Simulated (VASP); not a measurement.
# BAs: single point with PBE

The system is BAs.

```xyz
2
Lattice="0.0000 2.3803 2.3803 2.3803 0.0000 2.3803 2.3803 2.3803 0.0000" Properties=species:S:1:pos:R:3 pbc="T T T"
B     0.0000    0.0000    0.0000
As    1.1901    1.1901    1.1901
```

- Program: VASP 6.6.1
- Task: single point
- Functional: PBE
- Potentials or basis: VASP PAW PBE potentials, release 64 (B, As)
- Cutoff: 500 eV
- k mesh: 14 × 14 × 14
- Occupations: gaussian, width 0.02 eV
- Spin: no spin polarisation

The pressure is 5.0 GPa and the band gap on the k mesh is 1.19 eV (least direct gap 3.29 eV).

Levels at points of the mesh, in eV from the valence-band top:
```
           k point  band 1  band 2  band 3  band 4  band 5  band 6  band 7  band 8  band 9
(0.00, 0.00, 0.00)  -15.50    0.00    0.00    0.00    3.29    3.29    3.29    4.82    9.63
(0.50, 0.00, 0.00)  -12.59   -8.87   -1.84   -1.84    2.75    4.79    4.79    8.88   12.79
(0.50, 0.50, 0.00)  -11.25   -8.59   -4.12   -4.12    1.41    1.43   11.47   11.47   12.96
```

Run time: 34 s on 1 thread of Intel Xeon 8481C (shared host), peak memory 0.17 GiB.

Caveat: the cell stands under pressure. A k mesh can miss the band edges.
